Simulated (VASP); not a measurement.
A run of VASP 6.6.1 is set up as follows.

File INCAR:

```
PREC = Accurate ; ENCUT = 600
EDIFF = 1E-6 ; ISMEAR = 0
SIGMA = 0.05 ; LREAL = False
LASPH = True ; NELM = 120
ALGO = Normal ; ISIF = 2
LWAVE = False ; LCHARG = False
GGA = PS ; IVDW = 12
NBANDS = 20 ; GGA_COMPAT = False
```

Contents of KPOINTS:

```
regular mesh
0
Gamma
  7 7 7
```

POSCAR

```
Al2O3
1.0
    1.5308598600      0.8838422400      5.7667140000
   -1.5308598600      0.8838422400      5.7667140000
    0.0000000000     -1.7676855000      5.7667140000
Al O
2 3
Direct
    0.8070610000      0.8070610000      0.8070610000
    0.3067400000      0.3067400000      0.3067400000
    0.9718270000      0.9718270000      0.9718270000
    0.4178760000      0.4178760000      0.4178760000
    0.1934950000      0.1934950000      0.1934950000
```

Potentials or basis: VASP PAW PBE potentials, release 64 (Al, O).

Command:

```bash
$ cat potpaw_PBE.64/Al/POTCAR potpaw_PBE.64/O/POTCAR > POTCAR
$ mpirun -np 1 vasp_std > vasp.out
```

(1) What does it give for the pressure?

(2) Predict the largest force.

(3) What does it give for the band gap on the k mesh?

Results:

(1) -9.7 GPa.

(2) 0.119 eV/Å.

(3) 3.77 eV.

Caveat: the cell stands under tension; the PAW data sets were made with another functional, which shifts forces and pressure a little; an odd mesh through Γ misses points on the zone boundary, where band edges can lie.

The PBEsol+D3(BJ) single point behind this (5 atoms in its input) took 3.9 min of wall time on one MPI rank of AMD EPYC 7R43 (Zen 3). The host was shared with other jobs, which can slow a run.
